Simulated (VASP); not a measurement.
A run of VASP 6.6.1 is set up as follows.

File INCAR:

```
  PREC = Accurate
  ENCUT = 400
  EDIFF = 1E-6
  ISMEAR = 0
  SIGMA = 0.02
  LREAL = F
  LASPH = T
  NELM = 120
  ALGO = Normal
  ISIF = 2
  LWAVE = F
  LCHARG = F
  LDIPOL = T
  IDIPOL = 3
  DIPOL = 0.5 0.5 0.500
  GGA = PE
  IVDW = 12
  NBANDS = 16
  GGA_COMPAT = F
  NELMDL = -8
```

KPOINTS

```
regular mesh
0
Gamma
  9 9 1
```

The input POSCAR:

```
InP
1.0
    4.2780000000      0.0000000000      0.0000000000
   -2.1390000000      3.7048566774      0.0000000000
    0.0000000000      0.0000000000     28.0000000000
In P
1 1
Direct
    0.3333333333      0.6666666667      0.5051071429
    0.6666666667      0.3333333333      0.4948928571
```

Potentials or basis: VASP PAW PBE potentials, release 64 (In_d, P).

Launch:

```console
$ cat potpaw_PBE.64/In_d/POTCAR potpaw_PBE.64/P/POTCAR > POTCAR
$ mpirun -np 1 vasp_std > vasp.out
```

Q: What does it give for the dispersion energy per atom?

A: -0.125 eV.

Q: Estimate the band gap on the k mesh.

A: 0.47 eV (least direct gap 0.98 eV).

Forces in eV/Å, atoms in the order of the input:
```
In   0.000  0.000  0.119
P    0.000  0.000 -0.119
```

Caveat: semilocal functionals underestimate gaps, and a narrow one can read as zero; spin-orbit coupling is left out, which moves the levels of the heavy elements.

Run time: the PBE+D3(BJ) single point behind this (2 atoms in its input) took 84 s of wall time on one MPI rank of Intel Xeon 8481C. The host was shared, so the time is rough.
